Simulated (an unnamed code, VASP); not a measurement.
**MgHgO2: VASP beside the unnamed code**

```xyz
4
Lattice="3.4543 0.0000 0.0000 0.0000 3.4543 0.0000 0.0000 0.0000 5.1383" Properties=species:S:1:pos:R:3 pbc="T T T"
Mg    0.0000    0.0000    0.0000
O     0.0000    1.7271    1.0396
O     1.7271    0.0000    4.0988
Hg    1.7271    1.7271    2.5692
```

Alike in both runs: task single point; functional r2SCAN; k mesh 6 × 6 × 4; occupations fermi-dirac, width 0.02 eV; no spin polarisation.

|  | VASP | unnamed code |
| --- | --- | --- |
| version | VASP 6.6.1 | unnamed code |
| potentials or method | VASP PAW PBE potentials, release 64 (Mg, O, Hg) | plane waves, PAW |
| plane-wave cutoff (eV) | 520 | 500 |
| valence electrons in the cell | 26 | 42 |

|  | VASP | unnamed code | unnamed code less VASP |
| --- | --- | --- | --- |
| pressure (GPa) | -5.3 | -5.7 | -0.35 |
| rms of the force components (eV/Å) | 0.019 | 0.035 | +0.0157 |

VASP's potentials were made for PBE, not for r2SCAN. With one functional, cell and mesh, what is left measures potentials, basis and numerics. VASP's potentials hold 26 valence electrons a cell and the unnamed code's 42, so a difference there can come from the potentials and not from the codes.

Neither program's run includes spin-orbit coupling.

Time and hardware:

- unnamed code: 5.9 s of wall time on 2 threads of an Arm Neoverse V1, started by `dft run input.yaml --threads 2 --pin off --max-ram 2764MiB --backend cpu --events-out ev --progress --plain --runs-dir out`.

Each run was timed once on a shared host, so it is rough. A time includes anything else that the run computed. The unnamed code was a development build.
